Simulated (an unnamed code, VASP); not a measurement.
# TiSi4Ir: VASP beside the unnamed code

```
Ti Si Ir
1.0
     3.61268    0.00000    0.00000
     0.00000    3.61268    0.00000
     0.00000    0.00000    7.27384
Ti Si Ir
1 4 1
Direct
  0.00000 0.00000 0.00000
  0.50000 0.00000 0.73627
  0.00000 0.50000 0.26373
  0.50000 0.00000 0.26373
  0.00000 0.50000 0.73627
  0.50000 0.50000 0.50000
```

Change from the starting cell: species swapped into the NaYF4 type (P4/mmm, No. 123).

Alike in both runs: functional PBE; k mesh 10 × 10 × 6; occupations gaussian, width 0.1 eV; no spin polarisation.

The unnamed code relaxed the structure, and its values are those at the end. VASP's run is a single point on that final structure, the one shown.

|  | VASP | unnamed code |
| --- | --- | --- |
| version | VASP 6.6.1 | unnamed code |
| potentials or method | VASP PAW PBE potentials, release 64 (Ti_sv, Si, Ir) | scalar-relativistic, plane waves, PAW |
| plane-wave cutoff (eV) | 500 | 420 |
| valence electrons in the cell | 37 | 45 |

|  | VASP | unnamed code | unnamed code less VASP |
| --- | --- | --- | --- |
| gap on the k mesh at the Fermi level (eV) | none | none | - |
| pressure (GPa) | 0.0 | 0.0 | -0.06 |
| rms of the force components (eV/Å) | 0.004 | 0.000 | -0.0038 |

A gap of «none» marks a metal or a gap that the smearing closes. VASP's potentials hold 37 valence electrons a cell and the unnamed code's 45, so a difference there can come from the potentials and not from the codes.

Neither program's run includes spin-orbit coupling.

How long it took:

- unnamed code: 30 s of wall time on 1 thread of an Intel Xeon 6975P-C (Granite Rapids), started by `dft run input.yaml --threads 1 --pin off --max-ram 2560MiB --backend cpu --events-out ev --progress --plain --runs-dir out`.

Each time is that of a single run on a shared host, so it is rough. The unnamed code's time covers its whole relaxation, of 4 steps. The unnamed code was a development build.
